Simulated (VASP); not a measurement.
# Pd (P6/mmm) in VASP: single point with PBEsol

Aim: the single point of Pd with PBEsol.

Program: VASP 6.6.1. These are calculated values, not measurements. Logs are shortened: lines on timing, memory, paths and dates and some standing lists are left out, and cuts for length are marked.

## Step 1: The cell of the first run

Symmetry: P6/mmm, No. 191, hexagonal system. Conventional cell: a = 2.647 Å, b = 2.647 Å, c = 2.593 Å, α = 90.00°, β = 90.00°, γ = 120.00°. Within 3.4 Å of Pd (site symmetry 6/mmm) lie 8 Pd at 2.59 to 2.65 Å.

This isn't the form of Pd at room conditions, which is fcc.

## Step 2: Single point, PBEsol

Input file INCAR:

```
PREC = Accurate
ENCUT = 500
EDIFF = 1E-6
ISMEAR = -1
SIGMA = 0.08
LREAL = F
LASPH = T
NELM = 120
ALGO = Normal
ISIF = 2
LWAVE = F
LCHARG = F
GGA = PS
NBANDS = 11
GGA_COMPAT = F
```

Input file KPOINTS:

```
Automatic mesh
0
Gamma
  17 17 15
```

Input file POSCAR:

```
Pd
1.0
    2.6471456388      0.0000000000      0.0000000000
   -1.3235728194      2.2924953708      0.0000000000
    0.0000000000      0.0000000000      2.5927923009
Pd
1
Direct
    0.0000000000      0.0000000000      0.0000000000
```

Potentials or basis: VASP PAW PBE potentials, release 64 (Pd).

The run is started by

```sh
> cat potpaw_PBE.64/Pd/POTCAR > POTCAR
> mpirun -np 1 vasp_std > vasp.out
```

OUTCAR:

```text
PREC = Accurate
   ENCUT = 500
   EDIFF = 1E-6
   ISMEAR = -1
   LREAL = F
   LASPH = T
   NELM = 120
   ISIF = 2
   GGA = PS

 ion  position               nearest neighbor table
   1  0.000  0.000  0.000-

  LATTYP: Found a hexagonal cell.
 ALAT       =     2.6471456388
 C/A-ratio  =     0.9794671902

  Lattice vectors:

 A1 = (   2.6471456388,   0.0000000000,   0.0000000000)
 A2 = (  -1.3235728194,   2.2924953708,   0.0000000000)
 A3 = (   0.0000000000,   0.0000000000,   2.5927923009)

Analysis of symmetry for initial positions (statically):
=====================================================================
 Subroutine PRICEL returns:
 Original cell was already a primitive cell.

 Routine SETGRP: Setting up the symmetry group for a
 hexagonal supercell.

 Subroutine GETGRP returns: Found 24 space group operations
 (whereof 24 operations were pure point group operations)
 out of a pool of 24 trial point group operations.

The static configuration has the point symmetry D_6h.

Analysis of symmetry for dynamics (positions and initial velocities):
=====================================================================
 Subroutine PRICEL returns:
 Original cell was already a primitive cell.

 Routine SETGRP: Setting up the symmetry group for a
 hexagonal supercell.

 Subroutine GETGRP returns: Found 24 space group operations
 (whereof 24 operations were pure point group operations)
 out of a pool of 24 trial point group operations.

The dynamic configuration has the point symmetry D_6h.

 Subroutine INISYM returns: Found 24 space group operations
 (whereof 24 operations are pure point group operations),
 and found     1 'primitive' translations

----------------------------------------------------------------------------------------

                                     Primitive cell

  volume of cell :      15.7345

  direct lattice vectors                    reciprocal lattice vectors
     2.647145639  0.000000000  0.000000000     0.377765388  0.218102949  0.000000000
    -1.323572819  2.292495371  0.000000000     0.000000000  0.436205897  0.000000000
     0.000000000  0.000000000  2.592792301     0.000000000  0.000000000  0.385684576

  length of vectors
     2.647145639  2.647145639  2.592792301     0.436205897  0.436205897  0.385684576

  position of ions in fractional coordinates (direct lattice)
     0.000000000  0.000000000  0.000000000

  ion indices of the primitive-cell ions
   primitive index   ion index
                 1           1

----------------------------------------------------------------------------------------

 KPOINTS: Automatic mesh

Automatic generation of k-mesh.
 Grid dimensions read from file:
 generate k-points for:   17   17   15

 Generating k-lattice:

  Cartesian coordinates                     Fractional coordinates (reciprocal lattice)
     0.022221493  0.012829585  0.000000000     0.058823529  0.000000000  0.000000000
     0.000000000  0.025659170  0.000000000     0.000000000  0.058823529  0.000000000
     0.000000000  0.000000000  0.025712305     0.000000000  0.000000000  0.066666667

  Length of vectors
     0.025659170  0.025659170  0.025712305

  Shift w.r.t. Gamma in fractional coordinates (k-lattice)
     0.000000000  0.000000000  0.000000000

 Subroutine IBZKPT returns following result:
 ===========================================

 Found    264 irreducible k-points:

 Following reciprocal coordinates:
            Coordinates               Weight
  0.000000  0.000000  0.000000      1.000000
  0.058824  0.000000  0.000000      6.000000
  0.117647  0.000000  0.000000      6.000000
  0.176471  0.000000  0.000000      6.000000
  0.235294  0.000000  0.000000      6.000000
  0.294118  0.000000  0.000000      6.000000
[... 16 lines left out ...]
  0.411765  0.117647  0.000000     12.000000
  0.176471  0.176471  0.000000      6.000000
 [... further k-points ...]
   k-points           NKPTS =    264   k-points in BZ     NKDIM =    264   number of bands    NBANDS=     11
   number of dos      NEDOS =    301   number of ions     NIONS =      1
   total plane-waves  NPLWV =   8000
   dimension x,y,z NGX =    20 NGY =   20 NGZ =   20
   dimension x,y,z NGXF=    40 NGYF=   40 NGZF=   40
   ions per type =               1
   NGX,Y,Z   is equivalent  to a cutoff of  12.56, 12.56, 12.82 a.u.
   NGXF,Y,Z  is equivalent  to a cutoff of  25.12, 25.12, 25.65 a.u.
 SYSTEM =  unknown system
   PREC   = accura    normal or accurate (medium, high low for compatibility)
   ISTART =      0    job   : 0-new  1-cont  2-samecut
   ICHARG =      2    charge: 1-file 2-atom 10-const
   ISPIN  =      1    spin polarized calculation?
   LNONCOLLINEAR =      F non collinear calculations
   LSORBIT =      F    spin-orbit coupling
   LASPH  =      T    aspherical Exc in radial PAW
   ENCUT  =  500.0 eV  36.75 Ry    6.06 a.u.   4.83  4.83  4.73*2*pi/ulx,y,z
   NELM   =    120;   NELMIN=  2; NELMDL= -5     # of ELM steps
   EDIFF  = 0.1E-05   stopping-criterion for ELM
   LREAL  =      F    real-space projection
   EDIFFG = 0.1E-04   stopping-criterion for IOM
   NSW    =      0    number of steps for IOM
   IBRION =     -1    ionic relax: 0-MD 1-quasi-New 2-CG
   NFREE  =      0    steps in history (QN), initial steepest desc. (CG)
   ISIF   =      2    stress and relaxation
   ISYM   =      2    0-nonsym 1-usesym 2-fastsym
   POTIM  = 0.5000    time-step for ionic-motion
   TEBEG  =    0.0;   TEEND  =   0.0 temperature during run
   PSTRESS=    0.0 pullay stress
   NELECT =      10.0000    total number of electrons
   NUPDOWN=      -1.0000    fix difference up-down
   EMIN   =  10.00;   EMAX   =-10.00  energy-range for DOS
   EFERMI =   0.00;   METHOD = LEGACY
   ISMEAR =    -1;   SIGMA  =   0.08  broadening in eV -4-tet -1-fermi 0-gaus
   EFERMI_NEDOS =   21; number of points for ismear=-14 and -15
   IALGO  =     38    algorithm
   IMIX   =      4    mixing-type and parameters
     AMIX     =   0.40;   BMIX     =  1.00
     AMIX_MAG =   1.60;   BMIX_MAG =  1.00
  volume/ion in A,a.u.               =      15.73       106.18
  Fermi-wavevector in a.u.,A,eV,Ry     =   1.407527  2.659841 26.954951  1.981133
  Thomas-Fermi vector in A             =   2.529777
   LORBIT       =      0    0 simple, 1 ext, 2 COOP (PROOUT), +10 PAW based schemes
   GGA     = PS    functional components
   LHFCALC =     F    Hartree Fock is set to
   AEXX    =    0.0000 exact exchange contribution
   IVDW    =     0    specifies the selected vdW correction
   LEPSILON=     F    determine dielectric tensor
   LRPA    =     F    only Hartree local field effects (RPA)
 non-spin polarized calculation
  energy-cutoff  :      500.00
  volume of cell :       15.73
 maximum number of plane-waves:       412
 NGX is ok and might be reduce to    20

 number of electron      10.0000002 magnetization

 Free energy of the ion-electron system (eV)
  ---------------------------------------------------
  ext. energy  EPLUGINS =         0.00000000
  ---------------------------------------------------
  free energy    TOTEN  =        -5.67884119 eV

  energy without entropy =       -5.65629369  energy(sigma->0) =       -5.66756744

 E-fermi :   8.7096     XC(G=0): -12.9113

 val. band max:        8.7047336826   @ k =   0.4118   0.0588   0.2000
 cond. band min:       8.7120834276   @ k =   0.0000   0.0000   0.0667
 fundamental gap:      0.0073497451
 Fermi energy:         8.7095796539

 k-point     1 :       0.0000    0.0000    0.0000
  band No.  band energies     occupation
      1       1.8831      2.00000
      2       3.7456      2.00000
      3       5.8929      2.00000
      4       5.8929      2.00000
      5       8.7809      0.58155
      6       8.7809      0.58155
      7      24.5630      0.00000
      8      26.2379      0.00000
      9      31.7736      0.00000
     10      31.7736      0.00000
     11      32.0370      0.00000

 k-point     2 :       0.0588    0.0000    0.0000
  band No.  band energies     occupation
      1       2.0089      2.00000
      2       3.7856      2.00000
      3       5.8260      2.00000
      4       5.9796      2.00000
      5       8.7022      1.04620
      6       8.7668      0.65664
      7      24.7758      0.00000
      8      26.3199      0.00000
      9      30.6107      0.00000
     10      31.2506      0.00000
     11      32.3323      0.00000

 k-point     3 :       0.1176    0.0000    0.0000
  band No.  band energies     occupation
      1       2.3692      2.00000
      2       3.9011      2.00000
      3       5.6574      2.00000
      4       6.2337      2.00000
      5       8.4842      1.88723
      6       8.7268      0.89278
      7      25.3909      0.00000
      8      26.2664      0.00000
      9      29.1215      0.00000
     10      30.1029      0.00000
     11      32.2044      0.00000

 k-point     4 :       0.1765    0.0000    0.0000
  band No.  band energies     occupation
      1       2.8972      2.00000
      2       4.0678      2.00000
      3       5.5005      2.00000
      4       6.6371      2.00000
      5       8.1726      1.99757
      6       8.6666      1.26228
      7      25.0992      0.00000
      8      26.3454      0.00000
      9      28.6697      0.00000
     10      28.7757      0.00000
     11      31.9047      0.00000

 k-point     5 :       0.2353    0.0000    0.0000
  band No.  band energies     occupation
      1       3.4265      2.00000
      2       4.1994      2.00000
      3       5.6240      2.00000
      4       7.1567      2.00000
      5       7.8229      1.99997
      6       8.5949      1.61491
      7      23.0900      0.00000
      8      27.4428      0.00000
      9      27.5486      0.00000
     10      28.9117      0.00000
     11      31.6265      0.00000
[... 211 lines left out ...]
 k-point    21 :       0.2941    0.1176    0.0000
  band No.  band energies     occupation
      1       3.9947      2.00000
      2       4.5389      2.00000
      3       6.4098      2.00000
      4       7.2288      2.00000
      5       8.3132      1.98601
      6       9.4068      0.00033
      7      18.9442      0.00000
      8      22.8401      0.00000
      9      29.3300      0.00000
     10      30.7894      0.00000
     11      33.4333      0.00000

 k-point    22 :       0.3529    0.1176    0.0000
  band No.  band energies     occupation
      1       3.8224      2.00000
      2       4.7022      2.00000
      3       7.0574      2.00000
      4       7.1680      2.00000
      5       8.2448      1.99402
      6      10.4089      0.00000
      7      17.0681      0.00000
      8      22.1786      0.00000
      9      28.9940      0.00000
     10      31.9447      0.00000
     11      33.6108      0.00000

 k-point    23 :       0.4118    0.1176    0.0000
  band No.  band energies     occupation
      1       3.7235      2.00000
      2       4.7921      2.00000
      3       6.9680      2.00000
      4       7.6208      2.00000
      5       8.2083      1.99621
      6      11.2548      0.00000
      7      15.7555      0.00000
      8      21.8066      0.00000
      9      28.8351      0.00000
     10      32.6101      0.00000
     11      33.5732      0.00000

 k-point    24 :       0.1765    0.1765    0.0000
  band No.  band energies     occupation
      1       4.2052      2.00000
      2       4.8248      2.00000
      3       4.8547      2.00000
      4       7.5234      2.00000
      5       8.3756      1.96970
      6       8.5282      1.81234
      7      22.1618      0.00000
      8      22.5116      0.00000
      9      29.3394      0.00000
     10      30.1181      0.00000
     11      33.1701      0.00000

 [... further k-points ...]

------------------------ aborting loop because EDIFF is reached ----------------------------------------

  FORCE on cell =-STRESS in cart. coord.  units (eV):
  Direction    XX          YY          ZZ          XY          YZ          ZX
  --------------------------------------------------------------------------------------
  -------------------------------------------------------------------------------------
  Total       -0.0217025     -0.0217025     -0.0404330     -0.0000000      0.0000000      0.0000000
  in kB       -2.2098713     -2.2098713     -4.1171136     -0.0000000      0.0000000      0.0000000
  external PRESSURE =      -2.8456187 kB  Pullay stress =       0.0000000 kB

 VOLUME and BASIS-vectors are now :
 -----------------------------------------------------------------------------
  energy-cutoff  :      500.00
  volume of cell :       15.73
      direct lattice vectors                 reciprocal lattice vectors
     2.647145639  0.000000000  0.000000000     0.377765388  0.218102949  0.000000000
    -1.323572819  2.292495371  0.000000000     0.000000000  0.436205897  0.000000000
     0.000000000  0.000000000  2.592792301     0.000000000  0.000000000  0.385684576

 POSITION                                       TOTAL-FORCE (eV/Angst)
 -----------------------------------------------------------------------------------
      0.00000      0.00000      0.00000         0.000000      0.000000      0.000000
 -----------------------------------------------------------------------------------
    total drift:                               -0.000000      0.000000      0.000000

  FREE ENERGIE OF THE ION-ELECTRON SYSTEM (eV)
  ---------------------------------------------------
  free  energy   TOTEN  =        -5.6788411887 eV

  energy  without entropy=       -5.6562936939  energy(sigma->0) =       -5.66756744
```

Run time: 21 s. Hardware: 1 thread of Intel Xeon 8481C, shared host; peak memory 0.16 GiB.

Results:

```
Free energy            : -5.6788 eV
Pressure               : -0.3 GPa
Band gap on the k mesh : zero (bands 5 and 6 overlap by 2.05 eV)
```

Stress tensor (GPa, compression positive):
```
-0.22  0.00  0.00
 0.00 -0.22  0.00
 0.00  0.00 -0.41
```

Levels at points of the mesh, in eV from the Fermi level:
| k point | band 1 | band 2 | band 3 | band 4 | band 5 | band 6 | band 7 | band 8 | band 9 | band 10 |
| --- | --- | --- | --- | --- | --- | --- | --- | --- | --- | --- |
| (0.00, 0.00, 0.00) | -6.83 | -4.96 | -2.82 | -2.82 | 0.07 | 0.07 | 15.85 | 17.53 | 23.06 | 23.06 |

Caveat: the PAW data sets were made with another functional, which shifts forces and pressure a little.
